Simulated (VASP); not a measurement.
Here is a VASP 6.6.1 calculation.

INCAR

```
SYSTEM = TePtS
PREC = Accurate ; ENCUT = 500
EDIFF = 1E-7 ; ISMEAR = -1
SIGMA = 0.02 ; LREAL = .FALSE.
LASPH = .TRUE. ; NELM = 120
ALGO = Normal ; ISIF = 3
LWAVE = .FALSE. ; LCHARG = .FALSE.
LDIPOL = .TRUE. ; IDIPOL = 3
DIPOL = 0.5 0.5 0.500 ; GGA = PE
IBRION = 2 ; NSW = 80
EDIFFG = -0.005 ; GGA_COMPAT = .FALSE.
NELMIN = 4 ; NELMDL = -8
LATTICE_CONSTRAINTS = .TRUE. .TRUE. .FALSE.
```

File KPOINTS:

```
Automatic mesh
0
G
  12 12 1
  0 0 0
```

POSCAR

```
TePtS
1.0
    3.8796359600      0.0000000000      0.0000000000
   -1.9398179800      3.3598632988      0.0000000000
    0.0000000000      0.0000000000     18.0000000000
Pt S Te
1 1 1
Direct
    0.0000000000      0.0000000000      0.5000000000
    0.3333333333      0.6666666667      0.5875802014
    0.6666666667      0.3333333333      0.4124197986
```

Potentials or basis: VASP PAW PBE potentials, release 64 (Pt, S, Te).

Command:

```console
$ cat potpaw_PBE.64/Pt/POTCAR potpaw_PBE.64/S/POTCAR potpaw_PBE.64/Te/POTCAR > POTCAR
$ mpirun -np 1 vasp_std > vasp.out
```

(1) What does it give for the space group after relaxing (to 0.1 Å)?

(2) Estimate the band gap on the k mesh.

(3) Estimate the relaxed cell.

## Answers

(1) P3m1 (No. 156).

(2) 0.91 eV (least direct gap 1.32 eV).

(3) a = 3.806 Å, b = 3.806 Å, c = 18.000 Å, α = 90.00°, β = 90.00°, γ = 120.00°.

Caveat: the relaxation moved the vacuum too, so the length across it says nothing of the material; spin-orbit coupling is left out, which moves the levels of the heavy elements.

Cost: the PBE cell relaxation behind this (3 atoms in its input) took 11 min of wall time on one MPI rank of Intel Xeon 6975P-C (Granite Rapids). The host was shared, so the time is rough.
